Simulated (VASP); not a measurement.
# MnO in VASP: a series of runs, part 2 of 2

VASP 6.6.1. Earlier steps stand in the parts before.

### 3 Single point, PBE+D3(BJ), collinear spin, ferromagnetic start

This run uses another cell than the first one.

INCAR reads:

```
SYSTEM = MnO
PREC = Accurate
ENCUT = 520
EDIFF = 1E-6
ISMEAR = 0
SIGMA = 0.05
LREAL = .FALSE.
LASPH = .TRUE.
NELM = 200
ALGO = Normal
ISIF = 2
LWAVE = .FALSE.
LCHARG = .FALSE.
ISPIN = 2
MAGMOM = 4 4 0 0
LORBIT = 11
LMAXMIX = 4
LDIPOL = .TRUE.
IDIPOL = 3
DIPOL = 0.5 0.5 0.500
GGA = PE
IVDW = 12
NBANDS = 31
GGA_COMPAT = .FALSE.
NELMDL = -8
```

KPOINTS reads:

```
regular mesh
0
G
  10 10 1
  0 0 0
```

POSCAR reads:

```
MnO
1.0
    3.1688000000      0.0000000000      0.0000000000
    0.0000000000      3.1688000000      0.0000000000
    0.0000000000      0.0000000000     20.3765998815
Mn O
2 2
Direct
    0.0000000000      0.0000000000      0.5000000000
    0.5000000000      0.5000000000      0.5000000000
    0.0000000000      0.5000000000      0.5583168903
    0.5000000000      0.0000000000      0.4416831097
```

Potentials or basis: VASP PAW PBE potentials, release 64 (Mn_pv, O).

Run with:

```
$ cat potpaw_PBE.64/Mn_pv/POTCAR potpaw_PBE.64/O/POTCAR > POTCAR
$ mpirun -np 1 vasp_std > vasp.out
```

OUTCAR:

```text
SYSTEM = MnO
   PREC = Accurate
   ENCUT = 520
   EDIFF = 1E-6
   ISMEAR = 0
   LREAL = .FALSE.
   LASPH = .TRUE.
   NELM = 200
   ISIF = 2
   ISPIN = 2
   LORBIT = 11
   GGA = PE
   IVDW = 12
   NELMDL = -8
 IVDW          = 12

 ion  position               nearest neighbor table
   1  0.000  0.000  0.500-   3 1.98   4 1.98   3 1.98   4 1.98   2 2.24   2 2.24   2 2.24   2 2.24

   2  0.500  0.500  0.500-   3 1.98   4 1.98   4 1.98   3 1.98   1 2.24   1 2.24   1 2.24   1 2.24

   3  0.000  0.500  0.558-   1 1.98   2 1.98   1 1.98   2 1.98
   4  0.500  0.000  0.442-   1 1.98   2 1.98   2 1.98   1 1.98

  LATTYP: Found a simple tetragonal cell.
 ALAT       =     3.1688000000
 C/A-ratio  =     6.4303837041

  Lattice vectors:

 A1 = (   3.1688000000,   0.0000000000,   0.0000000000)
 A2 = (   0.0000000000,   3.1688000000,   0.0000000000)
 A3 = (   0.0000000000,   0.0000000000,  20.3765998815)

Analysis of symmetry for initial positions (statically):
=====================================================================
 Subroutine PRICEL returns:
[... 1641 lines left out ...]
  --------------------------------------------------------------------------------------
  -------------------------------------------------------------------------------------
  Total       1.57625     1.57625    -3.12587     0.00000     0.00000     0.00000
  in kB      12.34285    12.34285   -24.47709     0.00000     0.00000     0.00000
  external pressure =        0.07 kB  Pullay stress =        0.00 kB

 VOLUME and BASIS-vectors are now :
 -----------------------------------------------------------------------------
  energy-cutoff  :      520.00
  volume of cell :      204.61
      direct lattice vectors                 reciprocal lattice vectors
     3.168800000  0.000000000  0.000000000     0.315576875  0.000000000  0.000000000
     0.000000000  3.168800000  0.000000000     0.000000000  0.315576875  0.000000000
     0.000000000  0.000000000 20.376599881     0.000000000  0.000000000  0.049075901

 POSITION                                       TOTAL-FORCE (eV/Angst)
 -----------------------------------------------------------------------------------
      0.00000      0.00000     10.18830        -0.000000      0.000000      0.000000
      1.58440      1.58440     10.18830         0.000000      0.000000      0.000000
      0.00000      1.58440     11.37660        -0.000000     -0.000000     -1.285629
      1.58440      0.00000      9.00000         0.000000      0.000000      1.285629
 -----------------------------------------------------------------------------------
    total drift:                                0.000000      0.000000     -0.000000

  FREE ENERGIE OF THE ION-ELECTRON SYSTEM (eV)
  ---------------------------------------------------
  free  energy   TOTEN  =       -30.9005754684 eV

  energy  without entropy=      -30.8987597082  energy(sigma->0) =      -30.89966759

 vacuum level on the upper side and lower side of the slab         2.553         2.553

 total charge

# of ion       s       p       d       tot
------------------------------------------
    1        0.318   6.401   5.333  12.052
    2        0.318   6.401   5.333  12.052
    3        1.581   3.336   0.000   4.917
    4        1.581   3.336   0.000   4.917
--------------------------------------------------
tot          3.798  19.475  10.666  33.939

 magnetization (x)

# of ion       s       p       d       tot
------------------------------------------
    1        0.006   0.009   0.761   0.776
    2        0.006   0.009   0.761   0.776
    3        0.000  -0.056   0.000  -0.056
    4        0.000  -0.056   0.000  -0.056
--------------------------------------------------
tot          0.013  -0.093   1.521   1.441
```

OSZICAR:

```text
N       E                     dE             d eps       ncg     rms          rms(c)
DAV:   1     0.331898292269E+03    0.33190E+03   -0.21495E+04  3172   0.107E+03
DAV:   2     0.180733373634E+01   -0.33009E+03   -0.31483E+03  2969   0.307E+02
DAV:   3    -0.326138578688E+02   -0.34421E+02   -0.33461E+02  3103   0.999E+01
[... 25 lines left out ...]
DAV:  29    -0.304682759259E+02   -0.44414E-04   -0.34822E-06  2428   0.993E-03    0.402E-03
DAV:  30    -0.304682982221E+02   -0.22296E-04   -0.13349E-06  2241   0.520E-03    0.317E-03
DAV:  31    -0.304683112756E+02   -0.13053E-04   -0.64467E-07  1988   0.454E-03    0.138E-03
DAV:  32    -0.304683158662E+02   -0.45906E-05   -0.21913E-07  1845   0.248E-03    0.111E-03
DAV:  33    -0.304683186100E+02   -0.27438E-05   -0.14123E-07  1879   0.174E-03    0.623E-04
DAV:  34    -0.304683188803E+02   -0.27033E-06   -0.19070E-08  1747   0.652E-04
   1 F= -.30900575E+02 E0= -.30899668E+02  d E =-.181576E-02  mag=     1.4642
```

Run time: 9.8 min. Hardware: 1 thread of Oxide Virtual Turin-like, shared host; peak memory 0.45 GiB.

Results:

```yaml
Free_energy: -30.9006 eV
Largest_force: 1.286 eV/Å
Net_moment: 1.46 μB per cell
Site_moments: Mn +0.78; O -0.06 μB
Valence_electrons_inside_the_program's_atomic_spheres: Mn 12.05; O 4.92
Dispersion_energy_per_atom: -0.108 eV
```

Forces in eV/Å, atoms in the order of the input:
```
Mn   0.000  0.000  0.000
Mn   0.000  0.000  0.000
O    0.000  0.000 -1.286
O    0.000  0.000  1.286
```

Levels at points of the mesh, in eV from the Fermi level:
Spin up:
```csv
k point,band 16,band 17,band 18,band 19,band 20,band 21,band 22,band 23,band 24,band 25
"(0.00, 0.00, 0.00)",-1.33,-0.90,-0.44,0.42,0.42,0.48,0.89,0.94,0.94,2.20
"(0.50, 0.00, 0.00)",-2.18,-2.02,-2.02,-1.34,-1.34,0.86,0.86,1.00,1.00,5.66
"(0.50, 0.50, 0.00)",-3.16,-2.77,-2.77,-0.86,-0.86,0.05,0.05,1.34,1.34,6.62
```
Spin down:
```
           k point  band 14  band 15  band 16  band 17  band 18  band 19  band 20  band 21  band 22  band 23
(0.00, 0.00, 0.00)    -5.05    -4.28    -0.84    -0.53     0.36     1.01     1.12     1.12     1.39     1.39
(0.50, 0.00, 0.00)    -5.68    -1.57    -1.57    -1.51    -1.51    -0.52    -0.52     1.36     1.36     1.72
(0.50, 0.50, 0.00)    -4.82    -2.65    -2.65    -2.30    -2.30     0.17     0.17     0.83     0.83     1.91
```

Caveat: semilocal functionals often make such compounds metallic where correlation or magnetic order opens a gap, which also shifts bond lengths; the run started ferromagnetic, and an antiferromagnetic order may lie lower in energy. With open d or f shells a metallic result of PBE can be an artefact of self-interaction; +U or a hybrid may open a gap.
